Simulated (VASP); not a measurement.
A run of VASP 6.6.1 is set up as follows.

File INCAR:

```
SYSTEM = ZrN
ALGO     = Normal         ! electronic algorithm
EDIFF    = 1E-6           ! SCF threshold, eV
ENCUT    = 600            ! plane-wave cutoff, eV
GGA      = PE             ! functional
GGA_COMPAT= .FALSE.      
ISIF     = 2              ! what is computed and relaxed
ISMEAR   = 1              ! smearing method
LASPH    = .TRUE.         ! aspherical terms in the spheres
LCHARG   = .TRUE.         ! write CHGCAR
LELF     = .TRUE.         ! ELF
LREAL    = .FALSE.        ! projectors in reciprocal space
LVHAR    = .TRUE.       
LWAVE    = .FALSE.        ! write WAVECAR
NBANDS   = 16             ! bands
NELM     = 120            ! most SCF steps
PREC     = Accurate       ! precision mode
SIGMA    = 0.1            ! smearing width, eV
```

KPOINTS

```
k-points
0
G
  11 11 11
  0 0 0
```

POSCAR

```
ZrN
1.0
    0.0000000000      2.3000000000      2.3000000000
    2.3000000000      0.0000000000      2.3000000000
    2.3000000000      2.3000000000      0.0000000000
Zr N
1 1
Direct
    0.5000000000      0.5000000000      0.5000000000
    0.0000000000      0.0000000000      0.0000000000
```

Potentials or basis: VASP PAW PBE potentials, release 64 (Zr_sv, N).

Command:

```console
$ cat potpaw_PBE.64/Zr_sv/POTCAR potpaw_PBE.64/N/POTCAR > POTCAR
$ mpirun -np 1 vasp_std > vasp.out
```

**Question.** Estimate the band gap on the k mesh.

**Answer.** Zero (an odd number of electrons rules out a gap without spin polarisation).

**Question.** Predict the pressure.

**Answer.** -0.7 GPa.

Caveat: an odd number of electrons without spin polarisation forces a metal; a magnetic or distorted state may lie lower.

Time and hardware: the PBE single point behind this (2 atoms in its input) took 33 s of wall time on one MPI rank of AMD EPYC 7R13 (Zen 3). The host was shared with other jobs.
